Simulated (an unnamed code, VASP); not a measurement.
Two plane-wave programs on Ga4P4CO

```
Ga P C O
1.0
     7.76242    0.00000    0.00000
    -3.88121    6.72245    0.00000
     0.00000    0.00000   18.39681
Ga P C O
4 4 1 1
Cartesian
  0.0000 2.2408 4.3968
  -1.9406 5.6020 4.3968
  3.8812 2.2408 4.3968
  1.9406 5.6020 4.3968
  1.9406 1.1204 4.0000
  0.0000 4.4816 4.0000
  5.8218 1.1204 4.0000
  3.8812 4.4816 4.0000
  1.2603 3.7540 5.1968
  2.6209 2.9685 5.1968
```

Alike in both runs: task single point; functional PBE; dispersion D3(BJ); k mesh 6 × 6 × 1; occupations gaussian, width 0.05 eV; no spin polarisation.

|  | VASP | unnamed code |
| --- | --- | --- |
| version | VASP 6.6.1 | unnamed code |
| potentials or method | VASP PAW PBE potentials, release 64 (Ga_d, P, C, O), cutoff 520 eV | scalar-relativistic, plane waves, PAW |
| valence electrons in the cell | 82 | 82 |

|  | VASP | unnamed code | unnamed code less VASP |
| --- | --- | --- | --- |
| gap on the k mesh at the Fermi level (eV) | 0.12 | 0.12 | +0.001 |
| least direct gap on the mesh (eV) | 0.28 | 0.28 | 0.000 |
| rms of the force components (eV/Å) | 2.361 | 2.378 | +0.0169 |

Atom by atom the forces differ by 0.021 eV/Å (rms over components).

Run times:

|  | VASP | unnamed code |
| --- | --- | --- |
| wall time | not given | 66 s |
| run on | 1 core | 1 thread |
| processor | Intel Xeon 8259CL | Arm Neoverse V1 |
| launch command | `mpirun -np 1 vasp_std > vasp.out` | `dft run input.yaml --threads 1 --pin off --max-ram 3072MiB --backend cpu --events-out ev --progress --plain --runs-dir out` |

Each run was timed once on a shared host, so it is rough. A run may also have computed things that aren't shown. The unnamed code was a development build. These times show the scale of the cost.
